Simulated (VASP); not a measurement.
Wanted: the native input for a VASP 6.6.1 run.

```
Task                   : relaxation of cell and atoms
Functional             : PBE
Potentials or basis    : VASP PAW PBE potentials, release 64 (Sm_3, Ta_pv, Cl), 4f in core
Cutoff                 : 500 eV
k mesh                 : 6 × 6 × 6
Occupations            : gaussian, width 0.1 eV
Spin                   : no spin polarisation
Dipole correction      : no
Further INCAR settings : ALGO = Normal; EDIFF = 1e-07; IBRION = 2; EDIFFG = -0.001; NSW = 80; ISIF = 3
```

The structure of SmTa3Cl2 lies in POSCAR:

```
SmTa3Cl2
1.0
    4.8365769382      0.0000000000      0.0000000000
   -2.4182884691      4.1885984958      0.0000000000
    0.0000000000      0.0000000000      6.6966304252
Sm Ta Cl
1 3 2
Direct
    0.6666666667      0.3333333333      0.9467100725
    0.0000000000      0.0000000000      0.5763324800
    0.3333333333      0.6666666667      0.4615214634
    0.6666666667      0.3333333333      0.4842032530
    0.0000000000      0.0000000000      0.9409811665
    0.3333333333      0.6666666667      0.0902515648
```

One way to write it, as run:

INCAR

```
PREC     = Accurate       # precision mode
ENCUT    = 500            # plane-wave cutoff, eV
EDIFF    = 1E-7           # SCF threshold, eV
ISMEAR   = 0              # smearing method
SIGMA    = 0.1            # smearing width, eV
LREAL    = F              # projectors in reciprocal space
LASPH    = T              # aspherical terms in the spheres
NELM     = 200            # most SCF steps
ALGO     = Normal         # electronic algorithm
ISIF     = 3              # what is computed and relaxed
LWAVE    = F              # write WAVECAR
LCHARG   = F              # write CHGCAR
GGA      = PE             # functional
IBRION   = 2              # ionic algorithm
NSW      = 80             # ionic steps
EDIFFG   = -0.001         # ionic threshold
GGA_COMPAT= F            
NELMIN   = 4            
LMAXMIX  = 6              # l up to which the mixer works
```

KPOINTS

```
Automatic mesh
0
Gamma
  6 6 6
```

Potentials or basis: VASP PAW PBE potentials, release 64 (Sm_3, Ta_pv, Cl), 4f in core.

Launch:

```sh
$ cat potpaw_PBE.64/Sm_3/POTCAR potpaw_PBE.64/Ta_pv/POTCAR potpaw_PBE.64/Cl/POTCAR > POTCAR
$ mpirun -np 1 vasp_std > vasp.out
```

Results of the run:

* Relaxed volume: 22.60 Å³/atom
* Relaxed cell: a = 4.838 Å, b = 4.838 Å, c = 6.690 Å, α = 90.00°, β = 90.00°, γ = 120.00°
* Space group after relaxing (to 0.1 Å): P3m1 (No. 156)
* Energy gained by relaxing: 0.0 meV/atom
* Ionic steps: 18
* Pressure after relaxing: 0.0 GPa
* Band gap on the k mesh: zero (bands 29 and 30 overlap by 0.83 eV)

Caveat: spin-orbit coupling is left out, which moves the levels of the heavy elements; the 4f electrons are frozen in the core, so they carry no moment and show no levels; the run has no spin polarisation.

Run time: 19 min on 1 thread of Intel(R) Xeon(R) Platinum 8259CL CPU @ 2.50GHz (Skylake/Cascade Lake), on a shared host, peak memory 0.35 GiB.
